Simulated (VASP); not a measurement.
Runs of VASP 6.6.1 on Mn. The structure is that of space group Pm-3m (No. 221), or close to it. The cells are those of the table. This isn't the form of Mn at room conditions, which is a 58-atom cubic cell.

```csv
cell,gap on the mesh (eV),pressure (GPa)
"a = 2.222 Å, 1 atom",none,21.2
"a = 2.373 Å, 1 atom",none,-18.7
"a = 2.189 Å, 1 atom",none,35.9
"a = 2.254 Å, 1 atom",none,(a)
"a = 2.285 Å, 1 atom",none,(b)
```

Alike in all rows: task single point; level PBE; potentials or basis VASP PAW PBE potentials, release 64 (Mn_pv); no spin polarisation; k mesh 22 × 22 × 22; cutoff (eV) 500; smearing fermi-dirac 0.1 eV.

Q: Fill in the values left out.

A: (a) 9.5; (b) 0.0.

Caveats: the run has no spin polarisation; the cell stands under pressure (at least some runs); the cell stands under tension (at least some runs).

A gap of «none» marks levels without a gap at the run's occupations.

Timing: 5 timed runs behind this (PBE single point) needed 15 to 39 s of wall time each (median 19 s), on one MPI rank of Intel Xeon 8481C. Launch command: `mpirun -np 1 vasp_std > vasp.out`. The hosts were shared with other jobs.
